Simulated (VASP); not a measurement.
# Cu (P6_3/mmc) in VASP: single point with r2SCAN

Aim: the single point of Cu with r2SCAN.

Program: VASP 6.6.1. These are calculated values, not measurements. Logs are shortened: lines on timing, memory, paths and dates and some standing lists are left out, and cuts for length are marked.

## 1. The cell of the first run

Symmetry: P6_3/mmc, No. 194, hexagonal system. The conventional cell has a = 2.534 Å, b = 2.534 Å, c = 4.195 Å, α = 90.00°, β = 90.00°, γ = 120.00°. Cu (site symmetry -6m2) has 12 Cu at 2.53 to 2.56 Å within 3.3 Å.

This isn't the form of Cu at room conditions, which is fcc.

## 2. Single point, r2SCAN (strain +0.0200 x Voigt [0, 0, 1, 0, 0, 0])

The input, POSCAR:

```
Cu
1.0
    2.5340966698      0.0000000000      0.0000000000
   -1.2670483349      2.1945920917      0.0000000000
    0.0000000000      0.0000000000      4.1948224200
Cu
2
Direct
    0.3333333333      0.6666666667      0.2500000000
    0.6666666667      0.3333333333      0.7500000000
```

The input, INCAR.step1:

```
ALGO = Normal ; EDIFF = 1E-4
ENCUT = 520 ; GGA = PE
ISMEAR = 0 ; LASPH = T
LCHARG = F ; LREAL = F
LWAVE = T ; NBANDS = 18
NELM = 60 ; PREC = Accurate
SIGMA = 0.15
```

The input, INCAR.step2:

```
ALGO = Normal ; EDIFF = 1E-6
ENCUT = 520 ; ISIF = 2
ISMEAR = 0 ; ISTART = 1
LASPH = T ; LCHARG = F
LMIXTAU = T ; LREAL = F
LWAVE = F ; METAGGA = R2SCAN
NBANDS = 18 ; NELM = 60
PREC = Accurate ; SIGMA = 0.15
```

The input, KPOINTS:

```
k-points
0
Gamma
  24 24 12
```

Potentials or basis: VASP PAW PBE potentials, release 64 (Cu).

Launch:

```
$ cat potpaw_PBE.64/Cu/POTCAR > POTCAR
$ cp INCAR.step1 INCAR
$ mpirun -np 1 vasp_std > vasp.out
$ cp INCAR.step2 INCAR
$ mpirun -np 1 vasp_std > vasp.out
```

OUTCAR:

```text
EDIFF = 1E-6
   ENCUT = 520
   ISIF = 2
   ISMEAR = 0
   ISTART = 1
   LASPH = T
   LREAL = F
   METAGGA = R2SCAN
   NELM = 60
   PREC = Accurate

 ion  position               nearest neighbor table
   1  0.333  0.667  0.250-   2 2.56   2 2.56   2 2.56   2 2.56   2 2.56   2 2.56
   2  0.667  0.333  0.750-   1 2.56   1 2.56   1 2.56   1 2.56   1 2.56   1 2.56

  LATTYP: Found a hexagonal cell.
 ALAT       =     2.5340966698
 C/A-ratio  =     1.6553521695

  Lattice vectors:

 A1 = (   2.5340966698,   0.0000000000,   0.0000000000)
 A2 = (  -1.2670483349,   2.1945920917,   0.0000000000)
 A3 = (   0.0000000000,   0.0000000000,   4.1948224200)

Analysis of symmetry for initial positions (statically):
=====================================================================
 Subroutine PRICEL returns:
 Original cell was already a primitive cell.

 Routine SETGRP: Setting up the symmetry group for a
 hexagonal supercell.

 Subroutine GETGRP returns: Found 24 space group operations
 (whereof 12 operations were pure point group operations)
 out of a pool of 24 trial point group operations.

The static configuration has the point symmetry D_3d.
 The point group associated with its full space group is D_6h.

Analysis of symmetry for dynamics (positions and initial velocities):
=====================================================================
 Subroutine PRICEL returns:
 Original cell was already a primitive cell.

 Routine SETGRP: Setting up the symmetry group for a
 hexagonal supercell.

 Subroutine GETGRP returns: Found 24 space group operations
 (whereof 12 operations were pure point group operations)
 out of a pool of 24 trial point group operations.

The dynamic configuration has the point symmetry D_3d.
 The point group associated with its full space group is D_6h.

 Subroutine INISYM returns: Found 24 space group operations
 (whereof 12 operations are pure point group operations),
 and found     1 'primitive' translations

----------------------------------------------------------------------------------------

                                     Primitive cell

  volume of cell :      23.3287

  direct lattice vectors                    reciprocal lattice vectors
     2.534096670  0.000000000  0.000000000     0.394617937  0.227832772  0.000000000
    -1.267048335  2.194592092  0.000000000     0.000000000  0.455665544  0.000000000
     0.000000000  0.000000000  4.194822420     0.000000000  0.000000000  0.238389114

  length of vectors
     2.534096670  2.534096670  4.194822420     0.455665544  0.455665544  0.238389114

  position of ions in fractional coordinates (direct lattice)
     0.333333333  0.666666667  0.250000000
     0.666666667  0.333333333  0.750000000

  ion indices of the primitive-cell ions
   primitive index   ion index
                 1           1
                 2           2

----------------------------------------------------------------------------------------

 KPOINTS: k-points

Automatic generation of k-mesh.
 Grid dimensions read from file:
 generate k-points for:   24   24   12

 Generating k-lattice:

  Cartesian coordinates                     Fractional coordinates (reciprocal lattice)
     0.016442414  0.009493032  0.000000000     0.041666667 -0.000000000  0.000000000
     0.000000000  0.018986064  0.000000000     0.000000000  0.041666667  0.000000000
     0.000000000  0.000000000  0.019865759     0.000000000  0.000000000  0.083333333

  Length of vectors
     0.018986064  0.018986064  0.019865759

  Shift w.r.t. Gamma in fractional coordinates (k-lattice)
     0.000000000  0.000000000  0.000000000

 Subroutine IBZKPT returns following result:
 ===========================================

 Found    427 irreducible k-points:

 Following reciprocal coordinates:
            Coordinates               Weight
  0.000000  0.000000  0.000000      1.000000
  0.041667  0.000000  0.000000      6.000000
  0.083333  0.000000  0.000000      6.000000
  0.125000  0.000000  0.000000      6.000000
  0.166667  0.000000  0.000000      6.000000
  0.208333  0.000000  0.000000      6.000000
[... 16 lines left out ...]
  0.416667  0.041667  0.000000     12.000000
  0.458333  0.041667  0.000000     12.000000
 [... further k-points ...]
   k-points           NKPTS =    427   k-points in BZ     NKDIM =    427   number of bands    NBANDS=     18
   number of dos      NEDOS =    301   number of ions     NIONS =      2
   total plane-waves  NPLWV =  12800
   dimension x,y,z NGX =    20 NGY =   20 NGZ =   32
   dimension x,y,z NGXF=    40 NGYF=   40 NGZF=   64
   ions per type =               2
   NGX,Y,Z   is equivalent  to a cutoff of  13.12, 13.12, 12.68 a.u.
   NGXF,Y,Z  is equivalent  to a cutoff of  26.24, 26.24, 25.36 a.u.
 SYSTEM =  unknown system
   PREC   = accura    normal or accurate (medium, high low for compatibility)
   ISTART =      1    job   : 0-new  1-cont  2-samecut
   ICHARG =      0    charge: 1-file 2-atom 10-const
   ISPIN  =      1    spin polarized calculation?
   LNONCOLLINEAR =      F non collinear calculations
   LSORBIT =      F    spin-orbit coupling
   LASPH  =      T    aspherical Exc in radial PAW
   ENCUT  =  520.0 eV  38.22 Ry    6.18 a.u.   4.71  4.71  7.80*2*pi/ulx,y,z
   NELM   =     60;   NELMIN=  2; NELMDL=  0     # of ELM steps
   EDIFF  = 0.1E-05   stopping-criterion for ELM
   LREAL  =      F    real-space projection
   EDIFFG = 0.1E-04   stopping-criterion for IOM
   NSW    =      0    number of steps for IOM
   IBRION =     -1    ionic relax: 0-MD 1-quasi-New 2-CG
   NFREE  =      0    steps in history (QN), initial steepest desc. (CG)
   ISIF   =      2    stress and relaxation
   ISYM   =      2    0-nonsym 1-usesym 2-fastsym
   POTIM  = 0.5000    time-step for ionic-motion
   TEBEG  =    0.0;   TEEND  =   0.0 temperature during run
   PSTRESS=    0.0 pullay stress
   NELECT =      22.0000    total number of electrons
   NUPDOWN=      -1.0000    fix difference up-down
   EMIN   =  10.00;   EMAX   =-10.00  energy-range for DOS
   EFERMI =   0.00;   METHOD = LEGACY
   ISMEAR =     0;   SIGMA  =   0.15  broadening in eV -4-tet -1-fermi 0-gaus
   EFERMI_NEDOS =   21; number of points for ismear=-14 and -15
   IALGO  =     38    algorithm
   IMIX   =      4    mixing-type and parameters
     AMIX     =   0.40;   BMIX     =  1.00
     AMIX_MAG =   1.60;   BMIX_MAG =  1.00
  volume/ion in A,a.u.               =      11.66        78.71
  Fermi-wavevector in a.u.,A,eV,Ry     =   1.605408  3.033782 35.066788  2.577336
  Thomas-Fermi vector in A             =   2.701759
   LORBIT       =      0    0 simple, 1 ext, 2 COOP (PROOUT), +10 PAW based schemes
   METAGGA = R2SCAN    functional components
   LHFCALC =     F    Hartree Fock is set to
   AEXX    =    0.0000 exact exchange contribution
   IVDW    =     0    specifies the selected vdW correction
   LEPSILON=     F    determine dielectric tensor
   LRPA    =     F    only Hartree local field effects (RPA)
 non-spin polarized calculation
 Gauss-broadening in eV      SIGMA  =   0.15
  energy-cutoff  :      520.00
  volume of cell :       23.33
 maximum number of plane-waves:       652
 NGX is ok and might be reduce to    20

 number of electron      21.9999998 magnetization

 Free energy of the ion-electron system (eV)
  ---------------------------------------------------
  ext. energy  EPLUGINS =         0.00000000
  ---------------------------------------------------
  free energy    TOTEN  =       -21.63661206 eV

  energy without entropy =      -21.63035447  energy(sigma->0) =      -21.63348327

 E-fermi :   7.5352     XC(G=0): -13.8270

 val. band max:        7.5144875999   @ k =   0.4167   0.0833   0.3333
 cond. band min:       7.5367415799   @ k =   0.5000   0.0000   0.0833
 fundamental gap:      0.0222539800
 Fermi energy:         7.5352257540

 k-point     1 :       0.0000    0.0000    0.0000
  band No.  band energies     occupation
      1      -2.2145      2.00000
      2       2.2165      2.00000
      3       4.3277      2.00000
      4       4.4292      2.00000
      5       4.4294      2.00000
      6       4.6336      2.00000
[... 10 lines left out ...]
     17      32.2290      0.00000
     18      32.4294      0.00000

 k-point     2 :       0.0417    0.0000    0.0000
  band No.  band energies     occupation
      1      -2.1549      2.00000
      2       2.2516      2.00000
      3       4.2982      2.00000
      4       4.4508      2.00000
      5       4.4535      2.00000
      6       4.6223      2.00000
[... 10 lines left out ...]
     17      32.2839      0.00000
     18      32.8659      0.00000

 k-point     3 :       0.0833    0.0000    0.0000
  band No.  band energies     occupation
      1      -1.9770      2.00000
      2       2.3532      2.00000
      3       4.2315      2.00000
      4       4.5017      2.00000
      5       4.5145      2.00000
      6       4.5946      2.00000
[... 10 lines left out ...]
     17      32.4168      0.00000
     18      33.4202      0.00000

 k-point     4 :       0.1250    0.0000    0.0000
  band No.  band energies     occupation
      1      -1.6837      2.00000
      2       2.5096      2.00000
      3       4.1439      2.00000
      4       4.5055      2.00000
      5       4.5262      2.00000
      6       4.6165      2.00000
[... 375 lines left out ...]
      4       4.0905      2.00000
      5       4.4021      2.00000
      6       4.4970      2.00000
[... 10 lines left out ...]
     17      21.8486      0.00000
     18      28.4389      0.00000

 k-point    23 :       0.4167    0.0417    0.0000
  band No.  band energies     occupation
      1       2.3448      2.00000
      2       2.8387      2.00000
      3       3.0351      2.00000
      4       4.2419      2.00000
      5       4.3803      2.00000
      6       4.4468      2.00000
[... 10 lines left out ...]
     17      21.3419      0.00000
     18      28.3008      0.00000

 k-point    24 :       0.4583    0.0417    0.0000
  band No.  band energies     occupation
      1       2.5260      2.00000
      2       2.7790      2.00000
      3       3.0014      2.00000
      4       4.3539      2.00000
      5       4.3732      2.00000
      6       4.4167      2.00000
[... 10 lines left out ...]
     17      21.1552      0.00000
     18      28.2341      0.00000

 [... further k-points ...]

------------------------ aborting loop because EDIFF is reached ----------------------------------------

  FORCE on cell =-STRESS in cart. coord.  units (eV):
  Direction    XX          YY          ZZ          XY          YZ          ZX
  --------------------------------------------------------------------------------------
  -------------------------------------------------------------------------------------
  Total       -0.2123281     -0.2123281     -0.4662658      0.0000000     -0.0000000      0.0000000
  in kB      -14.5823507    -14.5823507    -32.0223807      0.0000000     -0.0000000      0.0000000
  external PRESSURE =     -20.3956940 kB  Pullay stress =       0.0000000 kB

 VOLUME and BASIS-vectors are now :
 -----------------------------------------------------------------------------
  energy-cutoff  :      520.00
  volume of cell :       23.33
      direct lattice vectors                 reciprocal lattice vectors
     2.534096670  0.000000000  0.000000000     0.394617937  0.227832772  0.000000000
    -1.267048335  2.194592092  0.000000000     0.000000000  0.455665544  0.000000000
     0.000000000  0.000000000  4.194822420     0.000000000  0.000000000  0.238389114

 POSITION                                       TOTAL-FORCE (eV/Angst)
 -----------------------------------------------------------------------------------
     -0.00000      1.46306      1.04871        -0.000000      0.000000      0.000000
      1.26705      0.73153      3.14612         0.000000     -0.000000      0.000000
 -----------------------------------------------------------------------------------
    total drift:                               -0.000000      0.000000     -0.000000

  FREE ENERGIE OF THE ION-ELECTRON SYSTEM (eV)
  ---------------------------------------------------
  free  energy   TOTEN  =       -21.6366120642 eV

  energy  without entropy=      -21.6303544658  energy(sigma->0) =      -21.63348327
```

Run time: 14 min. Hardware: 1 thread of Oxide Virtual Turin-like, shared host; peak memory 0.23 GiB.

What came out:

```yaml
Free_energy: -21.6366 eV
Pressure: -2.0 GPa
Band_gap_on_the_k_mesh: zero (bands 11 and 12 overlap by 6.39 eV)
```

Caveat: the cell differs from its parent crystal (strain +0.0200 x Voigt [0, 0, 1, 0, 0, 0]); the PAW data sets were made with another functional, which shifts forces and pressure a little.

The gap in the log of VASP goes by the Fermi energy; the results here count the filled bands.